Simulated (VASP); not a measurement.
Input of a VASP 6.6.1 run:

INCAR

```
PREC     = Accurate       # precision mode
ENCUT    = 700            # plane-wave cutoff, eV
EDIFF    = 1E-6           # SCF threshold, eV
ISMEAR   = 0              # smearing method
SIGMA    = 0.05           # smearing width, eV
LREAL    = False          # projectors in reciprocal space
LASPH    = True           # aspherical terms in the spheres
NELM     = 120            # most SCF steps
ALGO     = Normal         # electronic algorithm
ISIF     = 2              # what is computed and relaxed
LWAVE    = False          # write WAVECAR
LCHARG   = False          # write CHGCAR
GGA      = PE             # functional
NBANDS   = 18             # bands
GGA_COMPAT= False
```

Contents of KPOINTS:

```
regular mesh
0
Gamma
  14 14 14
```

File POSCAR:

```
MnO
1.0
    0.0000000000      2.0373341943      2.0373341943
    2.0373341943      0.0000000000      2.0373341943
    2.0373341943      2.0373341943      0.0000000000
Mn O
1 1
Direct
    0.0000000000      0.0000000000      0.0000000000
    0.5000000000      0.5000000000      0.5000000000
```

Potentials or basis: VASP PAW PBE potentials, release 64 (Mn_sv, O).

The run is started by

```sh
$ cat potpaw_PBE.64/Mn_sv/POTCAR potpaw_PBE.64/O/POTCAR > POTCAR
$ mpirun -np 1 vasp_std > vasp.out
```

(1) Predict the band gap on the k mesh.

(2) Predict the pressure.

Answers

(1) zero (an odd number of electrons rules out a gap without spin polarisation).

(2) 4.3 GPa.

Caveat: the cell stands under pressure; an odd number of electrons without spin polarisation forces a metal; a magnetic or distorted state may lie lower; the run has no spin polarisation; semilocal functionals often make such compounds metallic where correlation or magnetic order opens a gap, which also shifts bond lengths.

Timing: the PBE single point behind this (2 atoms in its input) needed 29 s on one MPI rank of Intel Xeon 6975P-C (Granite Rapids). The host was shared with other jobs, which can slow a run.
